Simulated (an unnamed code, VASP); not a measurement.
Al3GaAs4 in VASP and in the unnamed code

```
Al Ga As
1.0
     5.75251    0.00000    0.09158
     0.00000    3.56001    0.00000
     0.09453    0.00000    5.98456
Al Ga As
3 1 4
Direct
  0.52808 0.50000 0.17914
  0.98386 0.50000 0.83304
  0.99901 0.00000 0.32367
  0.51770 0.00000 0.66299
  0.10682 0.00000 0.66856
  0.09269 0.50000 0.15800
  0.61725 0.50000 0.83669
  0.63819 0.00000 0.33791
```

Alike in both runs: task single point; functional PBE; k mesh 6 × 10 × 6; occupations gaussian, width 0.02 eV; no spin polarisation.

|  | VASP | unnamed code |
| --- | --- | --- |
| version | VASP 6.6.1 | unnamed code |
| potentials or method | VASP PAW PBE potentials, release 64 (Al, Ga_d, As), cutoff 500 eV | scalar-relativistic, plane waves, PAW |
| valence electrons in the cell | 42 | 82 |

|  | VASP | unnamed code | unnamed code less VASP |
| --- | --- | --- | --- |
| gap on the k mesh at the Fermi level (eV) | 0.51 | 0.55 | +0.035 |
| least direct gap on the mesh (eV) | 0.51 | 0.55 | +0.035 |
| pressure (GPa) | 74.7 | 73.7 | -1.00 |
| traceless stress, the component that is largest in VASP (GPa) | -12.59 | -12.49 | +0.097 |
| rms of the force components (eV/Å) | 2.040 | 2.023 | -0.0172 |

Atom by atom the forces differ by 0.021 eV/Å (rms over components). Both programs put the cell under a high pressure, so it lies far from rest at this level. VASP's potentials hold 42 valence electrons a cell and the unnamed code's 82, so a difference there can come from the potentials and not from the codes.

Noted on VASP's run: the cell as given lies far from equilibrium.

How long it took:

|  | VASP | unnamed code |
| --- | --- | --- |
| wall time | not given | 54 s |
| run on | 1 core | 1 thread |
| processor | Intel Xeon Platinum 8259CL (Skylake/Cascade Lake) | Intel Xeon Platinum 8488C (Sapphire Rapids) |
| launch command | `mpirun -np 1 vasp_std > vasp.out` | `dft run input.yaml --threads 1 --pin off --max-ram 2560MiB --backend cpu --events-out ev --progress --plain --runs-dir out` |

Each time is that of a single run on a host shared with other jobs, which can slow it. A time includes anything else that the run computed. The unnamed code was a development build. These times show the scale of the cost.
